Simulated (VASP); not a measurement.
Wanted: the native input for a VASP 6.6.1 run.

```yaml
Task: single point
Functional: PBE
Dispersion: D3(BJ)
Potentials_or_basis: VASP PAW PBE potentials, release 64 (O, Ti_sv, Cl)
Cutoff: 520 eV
k_mesh: 3 × 3 × 1
Occupations: gaussian, width 0.05 eV
Spin: collinear spin
Starting_moments: "[0.0, 0.0, 0.0, 0.0, 0.0, 0.0, 0.0, 0.0, 0.0, 0.0, 0.0, 0.0, 0.0, 0.0, 0.0, 0.0, 0.0, 0.0, 0.0, 0.0, 0.0, 0.0, 0.0, 0.0, 1.0] μB"
Dipole_correction: yes
Further_INCAR_settings: LREAL = Auto; ALGO = Normal; EDIFF = 1e-07; NBANDS = 122
```

The structure of Ti8ClO16 lies in POSCAR:

```
Ti8ClO16
1.0
    5.9085268479      0.0000000000      0.0000000000
    0.0000000000      6.5169368653      0.0000000000
    0.0000000000      0.0000000000     23.8081649910
O Ti Cl
16 8 1
Direct
    0.0000000000      0.0000000000      0.3360191767
    0.5000000000      0.0000000000      0.3360191767
    0.2500000000      0.3043792190      0.3895658604
    0.7500000000      0.3043792190      0.3895658604
    0.2500000000      0.6956207810      0.3895658604
    0.7500000000      0.6956207810      0.3895658604
    0.0000000000      0.0000000000      0.4431125441
    0.5000000000      0.0000000000      0.4431125441
    0.0000000000      0.5000000000      0.4674625082
    0.5000000000      0.5000000000      0.4671773207
    0.2499673703      0.8110388954      0.5311899325
    0.7500326297      0.8110388954      0.5311899325
    0.2499673703      0.1889611046      0.5311899325
    0.7500326297      0.1889611046      0.5311899325
    0.0000000000      0.5000000000      0.5749382862
    0.5000000000      0.5000000000      0.5750680669
    0.0000000000      0.5000000000      0.3895658604
    0.5000000000      0.5000000000      0.3895658604
    0.2500000000      0.0000000000      0.3895658604
    0.7500000000      0.0000000000      0.3895658604
    0.0000000000      0.0000000000      0.5190131852
    0.5000000000      0.0000000000      0.5190464023
    0.2474089975      0.5000000000      0.5299039574
    0.7525910025      0.5000000000      0.5299039574
    0.5000000000      0.5000000000      0.6745029520
```

One way to write it, as run:

INCAR

```
PREC = Accurate
ENCUT = 520
EDIFF = 1E-7
ISMEAR = 0
SIGMA = 0.05
LREAL = Auto
LASPH = T
NELM = 150
ALGO = Normal
ISIF = 2
LWAVE = F
LCHARG = F
ISPIN = 2
MAGMOM = 0 0 0 0 0 0 0 0 0 0 0 0 0 0 0 0 0 0 0 0 0 0 0 0 1
LORBIT = 11
LMAXMIX = 4
LDIPOL = T
IDIPOL = 3
DIPOL = 0.5 0.5 0.466
GGA = PE
IVDW = 12
NBANDS = 122
KPAR = 2
```

KPOINTS

```
Automatic mesh
0
Gamma
  3 3 1
```

Potentials or basis: VASP PAW PBE potentials, release 64 (O, Ti_sv, Cl).

The run is started by

```console
$ cat potpaw_PBE.64/O/POTCAR potpaw_PBE.64/Ti_sv/POTCAR potpaw_PBE.64/Cl/POTCAR > POTCAR
$ mpirun -np 4 vasp_std > vasp.out
```

It gave:

```
Largest force                                         : 5.311 eV/Å
Band gap on the k mesh                                : 0.98 eV (least direct gap 1.01 eV)
Net moment                                            : 1.00 μB per cell
Site moments                                          : O -0.00, +0.00, +0.01, +0.10 (each value once); Ti +0.00, +0.01, -0.00, +0.03 (each value once); Cl +0.61 μB
Valence electrons inside the program's atomic spheres : O 4.95, 5.07, 5.12, 5.04, 5.03, 5.06, 5.02 (each value once); Ti 10.28, 10.27, 10.33, 10.29 (each value once); Cl 4.94
Dispersion energy per atom                            : -0.169 eV
```

Run time: 26 min on 4 MPI ranks on Intel(R) Xeon(R) Platinum 8259CL CPU @ 2.50GHz (Skylake/Cascade Lake), on a shared host, peak memory 0.86 GiB a rank.
